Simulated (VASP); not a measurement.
Input of a VASP 6.6.1 run:

INCAR

```
SYSTEM = PIr2
ALGO = Normal ; EDIFF = 1E-6
ENCUT = 500 ; GGA = PS
GGA_COMPAT = .FALSE. ; ISIF = 2
ISMEAR = 0 ; IVDW = 12
LASPH = .TRUE. ; LCHARG = .FALSE.
LREAL = .FALSE. ; LWAVE = .FALSE.
NBANDS = 18 ; NELM = 120
PREC = Accurate ; SIGMA = 0.1
```

Contents of KPOINTS:

```
k-points
0
G
  14 14 14
  0 0 0
```

File POSCAR:

```
PIr2
1.0
    0.0000000000      2.7728642526      2.7728642526
    2.7728642526      0.0000000000      2.7728642526
    2.7728642526      2.7728642526      0.0000000000
P Ir
1 2
Direct
    0.0000000000      0.0000000000      0.0000000000
    0.2500000000      0.2500000000      0.2500000000
    0.7500000000      0.7500000000      0.7500000000
```

Potentials or basis: VASP PAW PBE potentials, release 64 (P, Ir).

Launch:

```bash
$ cat potpaw_PBE.64/P/POTCAR potpaw_PBE.64/Ir/POTCAR > POTCAR
$ mpirun -np 1 vasp_std > vasp.out
```

Task: What does it give for the dispersion energy per atom?

Result: -0.599 eV.

Task: Predict the pressure.

Result: -7.8 GPa.

Caveat: the cell stands under tension; the PAW data sets were made with another functional, which shifts forces and pressure a little.

The PBEsol+D3(BJ) single point behind this (3 atoms in its input) took 75 s (wall time) on one MPI rank of Intel Xeon 8481C. The host was shared, so the time is rough.
